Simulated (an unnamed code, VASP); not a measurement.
## BeS: VASP beside the unnamed code

```
Be S
1.0
     0.00000    2.48184    2.48184
     2.48184    0.00000    2.48184
     2.48184    2.48184    0.00000
Be S
1 1
Cartesian
  0.0000 0.0000 0.0000
  1.2409 1.2409 1.2409
```

Alike in both runs: task relaxation of the atoms; functional r2SCAN; k mesh 10 × 10 × 10; occupations fermi-dirac, width 0.02 eV; no spin polarisation.

|  | VASP | unnamed code |
| --- | --- | --- |
| version | VASP 6.6.1 | unnamed code |
| potentials or method | VASP PAW PBE potentials, release 64 (Be, S) | PAW plane waves |
| plane-wave cutoff (eV) | 520 | 500 |
| valence electrons in the cell | 8 | 8 |

|  | VASP | unnamed code | unnamed code less VASP |
| --- | --- | --- | --- |
| gap on the k mesh at the Fermi level, each at its own relaxed structure (eV) | 3.72 | 3.71 | -0.009 |

VASP's potentials were made for PBE, not for r2SCAN. The unnamed code's warnings: stress scf threshold loose.

Noted on VASP's run: the relaxation stopped at its first step, so nothing moved.

Run times:

- unnamed code: 3.5 s of wall time on 2 threads of an Intel Xeon Platinum 8375C (Ice Lake), started by `dft run input.yaml --threads 2 --pin off --max-ram 5632MiB --backend cpu --events-out ev --progress --plain --runs-dir out`.

Each run was timed once on a shared host, so it is rough. The unnamed code's time covers its whole relaxation. The unnamed code was a development build.
